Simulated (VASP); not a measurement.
**Si: single point with r2SCAN**

Crystal: Si.

```
Si
1.0
     0.00000    5.44424    5.44424
     5.44424    0.00000    5.44424
     5.44424    5.44424    0.00000
Si
16
Direct
  0.11871 0.11889 0.12972
  0.98399 0.00229 0.00807
  0.12237 0.12220 0.63300
  0.00121 0.99482 0.50962
  0.11641 0.62674 0.12873
  0.98717 0.49455 0.01932
  0.12457 0.61846 0.64390
  0.99998 0.50181 0.50260
  0.60568 0.13996 0.13964
  0.48898 0.01467 0.00796
  0.63009 0.12639 0.63325
  0.50298 0.00090 0.51126
  0.61280 0.64387 0.13804
  0.49332 0.51651 0.00649
  0.62862 0.62469 0.63286
  0.50287 0.50234 0.50415
```

```json
{"Program": "VASP 6.6.1", "Task": "single point", "Functional": "r2SCAN", "Potentials or basis": "VASP PAW PBE potentials, release 64 (Si)", "Cutoff": "520 eV", "k mesh": "2 × 2 × 2", "Occupations": "fermi-dirac, width 0.02 eV", "Spin": "no spin polarisation"}
```

| Property | Result |
| --- | --- |
| Pressure | 0.3 GPa |
| Largest force | 0.824 eV/Å |
| Band gap on the k mesh | 0.82 eV |

Forces in eV/Å, atoms in the order of the input:
```
Si   0.561  0.069 -0.192
Si  -0.064 -0.111 -0.048
Si   0.152  0.072  0.416
Si  -0.346  0.043  0.085
Si   0.207  0.244  0.247
Si  -0.239 -0.154  0.191
Si  -0.324 -0.408 -0.040
Si   0.071  0.596  0.038
Si  -0.208  0.156  0.387
Si  -0.043  0.025  0.178
Si   0.065 -0.263 -0.078
Si   0.183 -0.199 -0.409
Si  -0.734 -0.183 -0.099
Si   0.028  0.061 -0.266
Si   0.069 -0.263  0.029
Si   0.623  0.315 -0.438
```

Stress tensor (GPa, compression positive):
```
 0.21  0.21 -0.14
 0.21  0.26 -0.09
-0.14 -0.09  0.29
```

Levels at points of the mesh, in eV from the valence-band top:
```
           k point  band 30  band 31  band 32  band 33  band 34  band 35
(0.00, 0.00, 0.00)    -0.06    -0.02     0.00     0.82     0.86     0.88
(0.50, 0.00, 0.00)    -0.85    -0.76    -0.73     1.57     1.68     1.68
(0.00, 0.50, 0.00)    -0.87    -0.80    -0.75     1.55     1.62     1.68
(0.00, 0.00, 0.50)    -0.86    -0.75    -0.72     1.63     1.66     1.71
(0.50, 0.50, 0.50)    -0.87    -0.80    -0.72     1.59     1.64     1.68
(0.50, 0.50, 0.00)    -1.41    -1.39    -1.37     1.28     1.31     2.65
(0.00, 0.50, 0.50)    -1.41    -1.38    -1.38     1.28     1.31     2.64
(0.50, 0.00, 0.50)    -1.43    -1.39    -1.34     1.28     1.31     2.65
```

It took 5.7 min on 1 thread of Intel(R) Xeon(R) 6975P-C (Granite Rapids), with other jobs on the host, peak memory 0.53 GiB.

Caveat: the k points lie up to 0.50 Å⁻¹ apart; the atoms stand as in a frame of molecular dynamics; the PAW data sets were made with another functional, which shifts forces and pressure a little. A k mesh can miss the band edges.
